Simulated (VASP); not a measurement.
FrBr, 2 atoms in the cell. It takes space group Fm-3m (No. 225, cubic). Conventional cell: a = 7.638 Å, b = 7.638 Å, c = 7.638 Å, α = 90.00°, β = 90.00°, γ = 90.00°. Fr (site symmetry m-3m) has 6 Br at 3.82 Å within 5.0 Å. Within 5.0 Å of Br (site symmetry m-3m) lie 6 Fr at 3.82 Å. 

* Program: VASP 6.6.1
* Task: single point
* Functional: PBEsol
* Potentials or basis: VASP PAW PBE potentials, release 64 (Fr_sv, Br)
* Cutoff: 500 eV
* k mesh: 4 × 4 × 4
* Occupations: gaussian, width 0.05 eV
* Spin: no spin polarisation
* Dipole correction: no
* Further INCAR settings: ALGO = Normal; EDIFF = 1e-06; NBANDS = 15

Potentials or basis: VASP PAW PBE potentials, release 64 (Fr_sv, Br).

Run with:

```sh
$ cat potpaw_PBE.64/Fr_sv/POTCAR potpaw_PBE.64/Br/POTCAR > POTCAR
$ mpirun -np 1 vasp_std > vasp.out
```

Hardware: 1 thread of Intel(R) Xeon(R) 6975P-C (Granite Rapids), with other jobs on the host.

Task: How long does it take, and how much memory?

Result: It took 8.6 s on 1 thread of Intel(R) Xeon(R) 6975P-C (Granite Rapids), on a shared host, peak memory 0.24 GiB. Counts: scf iterations 14, k points 8.
